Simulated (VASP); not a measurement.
# PbO (Pm-3m) in VASP: a series of runs, part 2 of 2

VASP 6.6.1.

**4. Single point, PBE**

INCAR

```
ALGO = Normal
EDIFF = 1E-6
ENCUT = 520
GGA = PE
ISIF = 2
ISMEAR = 1
LASPH = True
LCHARG = False
LREAL = False
LWAVE = False
NBANDS = 17
NELM = 80
PREC = Accurate
SIGMA = 0.001
```

KPOINTS

```
k-points
0
Gamma
  6 6 6
```

POSCAR

```
PbO
1.0
    3.1793716484      0.0000000000      0.0000000000
    0.0000000000      3.1793716484      0.0000000000
    0.0000000000      0.0000000000      3.1793716484
Pb O
1 1
Direct
    0.0000000000      0.0000000000      0.0000000000
    0.5000000000      0.5000000000      0.5000000000
```

On the command line:

```bash
> cat potpaw_PBE.64/Pb_d/POTCAR potpaw_PBE.64/O/POTCAR > POTCAR
> mpirun -np 1 vasp_std > vasp.out
```

It took 3.9 s on 1 thread of Intel Xeon 6975P-C (Granite Rapids), shared host; peak memory 0.14 GiB.

The run converged. Its results:

```yaml
Free_energy: -9.7440 eV
Pressure: 3.2 GPa
Band_gap_on_the_k_mesh: 0.64 eV (least direct gap 0.76 eV)
```

Levels at points of the mesh, in eV from the valence-band top:
| k point | band 6 | band 7 | band 8 | band 9 | band 10 | band 11 | band 12 | band 13 | band 14 | band 15 |
| --- | --- | --- | --- | --- | --- | --- | --- | --- | --- | --- |
| (0.00, 0.00, 0.00) | -15.86 | -8.05 | -1.50 | -1.50 | -1.50 | 8.97 | 8.97 | 8.97 | 10.07 | 10.07 |
| (0.50, 0.00, 0.00) | -15.84 | -8.81 | -0.69 | -0.69 | -0.12 | 0.64 | 8.18 | 8.18 | 11.33 | 13.65 |
| (0.50, 0.50, 0.00) | -14.92 | -5.61 | -4.29 | -4.29 | -0.69 | 4.29 | 4.29 | 10.16 | 11.14 | 16.50 |
| (0.50, 0.50, 0.50) | -15.63 | -3.01 | -1.95 | -1.95 | -1.95 | 1.05 | 1.05 | 1.05 | 13.66 | 13.66 |

Caveat: the cell stands under pressure; the structure was generated, so it needn't be the stable form of PbO; spin-orbit coupling is left out, which moves the levels of the heavy elements. A k mesh can miss the band edges.

**5. Single point, HSE06**

POSCAR is that of step 4.

INCAR.step1

```
SYSTEM = PbO
ALGO = Normal ; EDIFF = 1E-5
ENCUT = 520 ; GGA = PE
ISIF = 2 ; ISMEAR = 0
LASPH = .TRUE. ; LCHARG = .FALSE.
LREAL = .FALSE. ; LWAVE = .TRUE.
NBANDS = 17 ; NELM = 80
PREC = Accurate ; SIGMA = 0.01
```

INCAR.step2

```
SYSTEM = PbO
ALGO = Normal ; EDIFF = 1E-7
ENCUT = 520 ; GGA = PE
HFSCREEN = 0.2079 ; ISIF = 2
ISMEAR = 0 ; ISTART = 1
LASPH = .TRUE. ; LCHARG = .FALSE.
LHFCALC = .TRUE. ; LREAL = .FALSE.
LWAVE = .FALSE. ; NBANDS = 17
NELM = 80 ; PREC = Accurate
PRECFOCK = Normal ; SIGMA = 0.01
```

KPOINTS

```
k-points
0
G
  4 4 4
  0 0 0
```

On the command line:

```bash
> cat potpaw_PBE.64/Pb_d/POTCAR potpaw_PBE.64/O/POTCAR > POTCAR
> cp INCAR.step1 INCAR
> mpirun -np 1 vasp_std > vasp.out
> cp INCAR.step2 INCAR
> mpirun -np 1 vasp_std > vasp.out
```

Wall time 2.9 min (1 thread of Intel Xeon 6975P-C (Granite Rapids), shared host); peak memory 0.25 GiB.

It converged, with:

```
Free energy            : -11.9695 eV
Pressure               : -1.2 GPa
Band gap on the k mesh : 0.39 eV
```

Levels at points of the mesh, in eV from the valence-band top:
| k point | band 7 | band 8 | band 9 | band 10 | band 11 | band 12 | band 13 | band 14 |
| --- | --- | --- | --- | --- | --- | --- | --- | --- |
| (0.00, 0.00, 0.00) | -8.96 | -2.33 | -2.33 | -2.33 | 9.95 | 9.95 | 9.95 | 10.72 |
| (0.50, 0.00, 0.00) | -9.91 | -1.45 | -1.45 | 0.00 | 0.39 | 8.96 | 8.96 | 12.11 |
| (0.50, 0.50, 0.00) | -6.15 | -5.26 | -5.26 | -1.45 | 4.90 | 4.90 | 10.87 | 12.16 |
| (0.50, 0.50, 0.50) | -3.24 | -2.83 | -2.83 | -2.83 | 1.38 | 1.38 | 1.38 | 14.81 |

Caveat: the k points lie up to 0.49 Å⁻¹ apart; the structure was generated, so it needn't be the stable form of PbO; the PAW data sets were made with another functional, which shifts forces and pressure a little; spin-orbit coupling is left out, which moves the levels of the heavy elements.

**6. Single point, PBE-based global hybrid with 100 % exact exchange**

POSCAR is that of step 5.

INCAR.step1

```
PREC = Accurate
ENCUT = 520
EDIFF = 1E-5
ISMEAR = 0
SIGMA = 0.01
LREAL = F
LASPH = T
NELM = 80
ALGO = Normal
ISIF = 2
LWAVE = T
LCHARG = F
GGA = PE
NBANDS = 17
```

INCAR.step2

```
PREC = Accurate
ENCUT = 520
EDIFF = 1E-6
ISMEAR = 0
SIGMA = 0.01
LREAL = F
LASPH = T
NELM = 80
ALGO = Normal
ISIF = 2
LWAVE = F
LCHARG = F
GGA = PE
LHFCALC = T
AEXX = 1.0
PRECFOCK = Normal
ISTART = 1
NBANDS = 17
ALDAC = 1.0
AGGAC = 1.0
```

KPOINTS

```
regular mesh
0
Gamma
  4 4 4
```

Potentials or basis: VASP PAW PBE potentials, release 64 (Pb_d, O).

On the command line:

```bash
> cat potpaw_PBE.64/Pb_d/POTCAR potpaw_PBE.64/O/POTCAR > POTCAR
> cp INCAR.step1 INCAR
> mpirun -np 1 vasp_std > vasp.out
> cp INCAR.step2 INCAR
> mpirun -np 1 vasp_std > vasp.out
```

OUTCAR:

```text
PREC = Accurate
   ENCUT = 520
   EDIFF = 1E-6
   ISMEAR = 0
   LREAL = F
   LASPH = T
   NELM = 80
   ISIF = 2
   GGA = PE
   LHFCALC = T
   AEXX = 1.0
   PRECFOCK = Normal
   ISTART = 1

 ion  position               nearest neighbor table
   1  0.000  0.000  0.000-   2 2.75   2 2.75   2 2.75   2 2.75   2 2.75   2 2.75   2 2.75   2 2.75

   2  0.500  0.500  0.500-   1 2.75   1 2.75   1 2.75   1 2.75   1 2.75   1 2.75   1 2.75   1 2.75

  LATTYP: Found a simple cubic cell.
 ALAT       =     3.1793716484

  Lattice vectors:

 A1 = (   3.1793716484,   0.0000000000,   0.0000000000)
 A2 = (   0.0000000000,   3.1793716484,   0.0000000000)
 A3 = (   0.0000000000,   0.0000000000,   3.1793716484)

Analysis of symmetry for initial positions (statically):
=====================================================================
 Subroutine PRICEL returns:
 Original cell was already a primitive cell.

 Routine SETGRP: Setting up the symmetry group for a
 simple cubic supercell.

 Subroutine GETGRP returns: Found 48 space group operations
 (whereof 48 operations were pure point group operations)
 out of a pool of 48 trial point group operations.

The static configuration has the point symmetry O_h .

Analysis of symmetry for dynamics (positions and initial velocities):
=====================================================================
 Subroutine PRICEL returns:
 Original cell was already a primitive cell.

 Routine SETGRP: Setting up the symmetry group for a
 simple cubic supercell.

 Subroutine GETGRP returns: Found 48 space group operations
 (whereof 48 operations were pure point group operations)
 out of a pool of 48 trial point group operations.

The dynamic configuration has the point symmetry O_h .

 Subroutine INISYM returns: Found 48 space group operations
 (whereof 48 operations are pure point group operations),
 and found     1 'primitive' translations

----------------------------------------------------------------------------------------

                                     Primitive cell

  volume of cell :      32.1384

  direct lattice vectors                    reciprocal lattice vectors
     3.179371648  0.000000000  0.000000000     0.314527558  0.000000000  0.000000000
     0.000000000  3.179371648  0.000000000     0.000000000  0.314527558  0.000000000
     0.000000000  0.000000000  3.179371648     0.000000000  0.000000000  0.314527558

  length of vectors
     3.179371648  3.179371648  3.179371648     0.314527558  0.314527558  0.314527558

  position of ions in fractional coordinates (direct lattice)
     0.000000000  0.000000000  0.000000000
     0.500000000  0.500000000  0.500000000

  ion indices of the primitive-cell ions
   primitive index   ion index
                 1           1
                 2           2

----------------------------------------------------------------------------------------
[... 28 lines left out ...]
  0.250000  0.000000  0.000000      6.000000
  0.500000  0.000000  0.000000      3.000000
  0.250000  0.250000  0.000000     12.000000
  0.500000  0.250000  0.000000     12.000000
  0.500000  0.500000  0.000000      3.000000
  0.250000  0.250000  0.250000      8.000000
  0.500000  0.250000  0.250000     12.000000
  0.500000  0.500000  0.250000      6.000000
  0.500000  0.500000  0.500000      1.000000
   k-points           NKPTS =     10   k-points in BZ     NKDIM =     64   number of bands    NBANDS=     17
   number of dos      NEDOS =    301   number of ions     NIONS =      2
   total plane-waves  NPLWV =  13824
   dimension x,y,z NGX =    24 NGY =   24 NGZ =   24
   dimension x,y,z NGXF=    48 NGYF=   48 NGZF=   48
   ions per type =               1   1
   NGX,Y,Z   is equivalent  to a cutoff of  12.55, 12.55, 12.55 a.u.
   NGXF,Y,Z  is equivalent  to a cutoff of  25.10, 25.10, 25.10 a.u.
 SYSTEM =  unknown system
   PREC   = accura    normal or accurate (medium, high low for compatibility)
   ISTART =      1    job   : 0-new  1-cont  2-samecut
   ICHARG =      0    charge: 1-file 2-atom 10-const
   ISPIN  =      1    spin polarized calculation?
   LNONCOLLINEAR =      F non collinear calculations
   LSORBIT =      F    spin-orbit coupling
   LASPH  =      T    aspherical Exc in radial PAW
   ENCUT  =  520.0 eV  38.22 Ry    6.18 a.u.   5.91  5.91  5.91*2*pi/ulx,y,z
   NELM   =     80;   NELMIN=  2; NELMDL=  0     # of ELM steps
   EDIFF  = 0.1E-05   stopping-criterion for ELM
   LREAL  =      F    real-space projection
   EDIFFG = 0.1E-04   stopping-criterion for IOM
   NSW    =      0    number of steps for IOM
   IBRION =     -1    ionic relax: 0-MD 1-quasi-New 2-CG
   NFREE  =      0    steps in history (QN), initial steepest desc. (CG)
   ISIF   =      2    stress and relaxation
   ISYM   =      3    0-nonsym 1-usesym 2-fastsym
   POTIM  = 0.5000    time-step for ionic-motion
   TEBEG  =    0.0;   TEEND  =   0.0 temperature during run
   PSTRESS=    0.0 pullay stress
   NELECT =      20.0000    total number of electrons
   NUPDOWN=      -1.0000    fix difference up-down
   EMIN   =  10.00;   EMAX   =-10.00  energy-range for DOS
   EFERMI =   0.00;   METHOD = LEGACY
   ISMEAR =     0;   SIGMA  =   0.01  broadening in eV -4-tet -1-fermi 0-gaus
   EFERMI_NEDOS =   21; number of points for ismear=-14 and -15
   IALGO  =     38    algorithm
   IMIX   =      1    mixing-type and parameters
     AMIX     =   0.40;   BMIX     =  1.00
     AMIX_MAG =   1.60;   BMIX_MAG =  1.00
  volume/ion in A,a.u.               =      16.07       108.44
  Fermi-wavevector in a.u.,A,eV,Ry     =   1.397688  2.641247 26.579408  1.953531
  Thomas-Fermi vector in A             =   2.520920
   LORBIT       =      0    0 simple, 1 ext, 2 COOP (PROOUT), +10 PAW based schemes
   GGA     = PE    functional components
   LHFCALC =     T    Hartree Fock is set to
   PRECFOCK=normal    Normal, Fast or Accurate (Low or Medium for compatibility)
   ENCUT4O =  -1.0   cutoff for four orbital integrals eV
   NKREDX  =     1    reduce k-point grid by
   NKREDY  =     1    reduce k-point grid by
   NKREDZ  =     1    reduce k-point grid by
   AEXX    =    1.0000 exact exchange contribution
   HFSCREEN=    0.0000 screening length (either q_TF or 0.3 A-1)
   HFSCREENC=   0.0000 screening length for correlation (either q_TF or 0.3 A-1)
   ENCUTFOCK=  -1.0 apply spherical cutoff to Coloumb kernel
   IVDW    =     0    specifies the selected vdW correction
   LEPSILON=     F    determine dielectric tensor
   LRPA    =     F    only Hartree local field effects (RPA)
 non-spin polarized calculation
 Gauss-broadening in eV      SIGMA  =   0.01
  energy-cutoff  :      520.00
  volume of cell :       32.14
 maximum number of plane-waves:       912
 NGX is ok and might be reduce to    24

 number of electron      19.9999997 magnetization

 Free energy of the ion-electron system (eV)
  ---------------------------------------------------
  ext. energy  EPLUGINS =         0.00000000
  ---------------------------------------------------
  free energy    TOTEN  =       -24.15109831 eV

  energy without entropy =      -24.15109831  energy(sigma->0) =      -24.15109831

 E-fermi :   3.7913     XC(G=0):  -1.6866

 val. band max:        3.7006612312   @ k =   0.5000   0.0000   0.0000
 cond. band min:       8.8229510326   @ k =   0.5000   0.0000   0.0000
 fundamental gap:      5.1222898014
 Fermi energy:         3.7913349436

 k-point     1 :       0.0000    0.0000    0.0000
  band No.  band energies     occupation
      1     -21.8396      2.00000
      2     -19.8341      2.00000
      3     -19.8341      2.00000
      4     -19.1446      2.00000
      5     -19.1446      2.00000
      6     -19.1446      2.00000
[... 177 lines left out ...]
      4     -19.6289      2.00000
      5     -18.9058      2.00000
      6     -18.9058      2.00000
[... 9 lines left out ...]
     16      26.0253      0.00000
     17      32.2855      0.00000

------------------------ aborting loop because EDIFF is reached ----------------------------------------

  FORCE on cell =-STRESS in cart. coord.  units (eV):
  Direction    XX          YY          ZZ          XY          YZ          ZX
  --------------------------------------------------------------------------------------
  -------------------------------------------------------------------------------------
  Total       -2.1707453     -2.1707453     -2.1707453      0.0000000      0.0000000      0.0000000
  in kB     -108.2170150   -108.2170150   -108.2170150      0.0000000      0.0000000      0.0000000
  external PRESSURE =    -108.2170150 kB  Pullay stress =       0.0000000 kB

 VOLUME and BASIS-vectors are now :
 -----------------------------------------------------------------------------
  energy-cutoff  :      520.00
  volume of cell :       32.14
      direct lattice vectors                 reciprocal lattice vectors
     3.179371648  0.000000000  0.000000000     0.314527558  0.000000000  0.000000000
     0.000000000  3.179371648  0.000000000     0.000000000  0.314527558  0.000000000
     0.000000000  0.000000000  3.179371648     0.000000000  0.000000000  0.314527558

 POSITION                                       TOTAL-FORCE (eV/Angst)
 -----------------------------------------------------------------------------------
      0.00000      0.00000      0.00000         0.000000      0.000000      0.000000
      1.58969      1.58969      1.58969         0.000000      0.000000      0.000000
 -----------------------------------------------------------------------------------
    total drift:                               -0.000002     -0.000002     -0.000002

  FREE ENERGIE OF THE ION-ELECTRON SYSTEM (eV)
  ---------------------------------------------------
  free  energy   TOTEN  =       -24.1510983104 eV

  energy  without entropy=      -24.1510983104  energy(sigma->0) =      -24.15109831
```

OUTCAR.step1:

```text
PREC = Accurate
   ENCUT = 520
   EDIFF = 1E-5
   ISMEAR = 0
   LREAL = F
   LASPH = T
[... 405 lines left out ...]
 -----------------------------------------------------------------------------------
      0.00000      0.00000      0.00000         0.000000      0.000000      0.000000
      1.58969      1.58969      1.58969         0.000000      0.000000      0.000000
 -----------------------------------------------------------------------------------
    total drift:                                0.000000      0.000000     -0.000000

  FREE ENERGIE OF THE ION-ELECTRON SYSTEM (eV)
  ---------------------------------------------------
  free  energy   TOTEN  =        -9.7314788065 eV

  energy  without entropy=       -9.7314788065  energy(sigma->0) =       -9.73147881
```

It took 9.9 min on 1 thread of Intel Xeon 6975P-C (Granite Rapids), shared host; peak memory 0.15 GiB.

What came out:

```yaml
Free_energy: -24.1511 eV
Pressure: -10.8 GPa
Band_gap_on_the_k_mesh: 5.12 eV
```

Levels at points of the mesh, in eV from the valence-band top:
```csv
k point,band 8,band 9,band 10,band 11,band 12,band 13
"(0.00, 0.00, 0.00)",-4.19,-4.19,-4.19,16.72,16.72,16.99
"(0.50, 0.00, 0.00)",-3.11,-3.11,0.00,5.12,15.41,15.41
"(0.50, 0.50, 0.00)",-7.48,-6.85,-3.09,10.85,10.85,17.10
"(0.50, 0.50, 0.50)",-4.93,-4.93,-2.97,6.57,6.57,6.57
```

Caveat: the k points lie up to 0.49 Å⁻¹ apart; the structure was generated, so it needn't be the stable form of PbO; the PAW data sets were made with another functional, which shifts forces and pressure a little; spin-orbit coupling is left out, which moves the levels of the heavy elements. A k mesh can miss the band edges.

**7. The runs side by side**

| level | k mesh | smearing | grid for exact exchange (PRECFOCK) | share of exact exchange | screening parameter | gap on the mesh (eV) | pressure (GPa) |
| --- | --- | --- | --- | --- | --- | --- | --- |
| PBE | 6 × 6 × 6 | gaussian 0.01 eV | - | - | - | 0.64 | 3.2 |
| PBE | 6 × 6 × 6 | methfessel-paxton 0.001 eV | - | - | - | 0.64 | 3.2 |
| HSE06 | 4 × 4 × 4 | gaussian 0.01 eV | Normal | 0.25 | 0.2079 1/Å | 0.39 | -1.2 |
| PBE-based global hybrid with 100 % exact exchange | 4 × 4 × 4 | gaussian 0.01 eV | Normal | 1 | - | 5.12 | -10.8 |

Alike in all rows: task single point; potentials or basis VASP PAW PBE potentials, release 64 (Pb_d, O); no spin polarisation; cell as given; cutoff (eV) 520.

Caveats: some runs use coarse meshes; the structure was generated, so it needn't be the stable form of PbO; spin-orbit coupling is left out, which moves the levels of the heavy elements; the cell stands under pressure (at least some runs); the PAW data sets were made with another functional, which shifts forces and pressure a little (at least some runs).

Total energies depend on the potentials used, so only differences within one code and one set of settings carry meaning.
